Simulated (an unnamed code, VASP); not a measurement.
## Ru in VASP and in the unnamed code

Contents of POSCAR:

```
Ru
1.0
    2.6958972193      0.0000000000      0.0000000000
   -1.3479486097      2.3347154779      0.0000000000
    0.0000000000      0.0000000000     27.8835021447
Ru
4
Direct
    0.3333333333      0.6666666667      0.2151810045
    0.6666666667      0.3333333333      0.2893037545
    0.3333333333      0.6666666667      0.3652682173
    0.6666666667      0.3333333333      0.4404624091
```

The input INCAR.step1:

```
  ALGO = Normal
  DIPOL = 0.5 0.5 0.328
  EDIFF = 1E-5
  ENCUT = 440
  GGA = PE
  GGA_COMPAT = F
  IDIPOL = 3
  ISMEAR = 1
  LASPH = T
  LCHARG = F
  LDIPOL = T
  LREAL = F
  LWAVE = T
  NBANDS = 36
  NELM = 120
  NELMDL = -8
  PREC = Accurate
  SIGMA = 0.1
```

INCAR.step2

```
  ALGO = Normal
  BPARAM = 11.95
  CPARAM = 0.0093
  DIPOL = 0.5 0.5 0.328
  EDIFF = 1E-6
  ENCUT = 440
  GGA_COMPAT = F
  IDIPOL = 3
  ISIF = 2
  ISMEAR = 1
  ISTART = 1
  IVDW_NL = 2
  LASPH = T
  LCHARG = F
  LDIPOL = T
  LMIXTAU = T
  LREAL = F
  LUSE_VDW = T
  LWAVE = F
  METAGGA = R2SCAN
  NBANDS = 36
  NELM = 120
  PREC = Accurate
  SIGMA = 0.1
```

KPOINTS

```
k-points
0
Gamma
  18 18 1
```

Input for the unnamed code:

```yaml
crystal:
  lattice:
    - [2.6958972193, 0.0, 0.0]
    - [-1.3479486097, 2.3347154779, 0.0]
    - [0.0, 0.0, 27.8835021447]
  atoms:
    - { symbol: Ru, position: [0.3333333333, 0.6666666667, 0.2151810045] }
    - { symbol: Ru, position: [0.6666666667, 0.3333333333, 0.2893037545] }
    - { symbol: Ru, position: [0.3333333333, 0.6666666667, 0.3652682173] }
    - { symbol: Ru, position: [0.6666666667, 0.3333333333, 0.4404624091] }
basis:
  ecutwfc: 500
kpoints:
  mp_grid: { grid: [18, 18, 1] }
hamiltonian:
  xc: r2scan
  dispersion: rvv10
  pseudopotentials: { kind: paw, paw: { folder: soft_1 } }
scf:
  occupations: { method: methfessel_paxton, width: 0.1 }
  n_extra_bands: 8
  max_iter: 160
output:
  forces: true
  eigenvalues: true
  write_density: true
  write_potential: true
  elf: true
  volumetric_format: npy
efield:
  axis: 3
  dipole_correction: true
```

Alike in both runs: task single point; functional r2SCAN; dispersion rVV10; k mesh 18 × 18 × 1; occupations methfessel-paxton of order 1, width 0.1 eV; no spin polarisation.

|  | VASP | unnamed code |
| --- | --- | --- |
| version | VASP 6.6.1 | unnamed code |
| potentials or method | VASP PAW PBE potentials, release 64 (Ru_pv) | scalar-relativistic, plane waves, PAW |
| plane-wave cutoff (eV) | 440 | 500 |
| valence electrons in the cell | 56 | 64 |

```csv
,VASP,unnamed code,unnamed code less VASP
gap on the k mesh at the Fermi level (eV),none,none,-
rms of the force components (eV/Å),0.147,0.160,+0.0132
```

VASP's potentials were made for PBE, not for r2SCAN. Atom by atom the forces differ by 0.034 eV/Å (rms over components). A gap of «none» marks a metal or a gap that the smearing closes. VASP's potentials hold 56 valence electrons a cell and the unnamed code's 64, so a difference there can come from the potentials and not from the codes. The unnamed code's warnings: xc potential rough in thin density.

Run times:

- unnamed code: 12 s of wall time on 4 threads of an Intel Xeon 6975P-C (Granite Rapids), started by `dft run input.yaml --threads 4 --pin off --max-ram 11264MiB --backend cpu --events-out ev --progress --plain --runs-dir out`.

Each time is that of a single run on a host shared with other jobs, which can slow it. A run may also have computed things that aren't shown. The unnamed code was a development build. These times show the scale of the cost.
